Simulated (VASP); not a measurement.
Crystal: YIn.

```
Y In
1.0
     3.81000    0.00000    0.00000
     0.00000    3.81000    0.00000
     0.00000    0.00000    3.81000
Y In
1 1
Direct
  0.50000 0.50000 0.50000
  0.00000 0.00000 0.00000
```

| Quantity | Value |
| --- | --- |
| Program | VASP 6.6.1 |
| Task | relaxation of volume and atoms at fixed shape |
| Functional | LDA |
| Potentials or basis | VASP PAW LDA potentials, release 64 (Y_sv, In_d) |
| Cutoff | 500 eV |
| k mesh | 5 × 5 × 5 |
| Occupations | fermi-dirac, width 0.05 eV |
| Spin | no spin polarisation |

At the start: pressure -5.9 GPa; volume 27.65 Å³/atom.

Task: How do energy, volume and symmetry change on relaxing?

Result: Over 3 steps the energy falls by 58.9 meV/atom and the volume is 24.78 Å³/atom (-10.4 %); space group Pm-3m (No. 221, to 0.1 Å) before and after.

Step by step:
| step | energy change (eV) | largest force (eV/Å) | pressure (GPa) | volume (Å³) |
| --- | --- | --- | --- | --- |
| 1 | 0.0000 | 0.0000 | -5.94 | 55.31 |
| 2 | -0.0975 | 0.0000 | 3.22 | 47.49 |
| 3 | -0.1177 | 0.0000 | 0.03 | 49.56 |

Final structure:
```
Y In
1.0
     3.67321    0.00000    0.00000
     0.00000    3.67321    0.00000
     0.00000    0.00000    3.67321
Y In
1 1
Direct
  0.50000 0.50000 0.50000
  0.00000 0.00000 0.00000
```

Run time: the LDA cell relaxation behind this (2 atoms in its input) took 24 s (wall time) on one MPI rank of Intel Xeon 8481C. Command: `mpirun -np 1 vasp_std > vasp.out`. The host was shared with other jobs, which can slow a run.
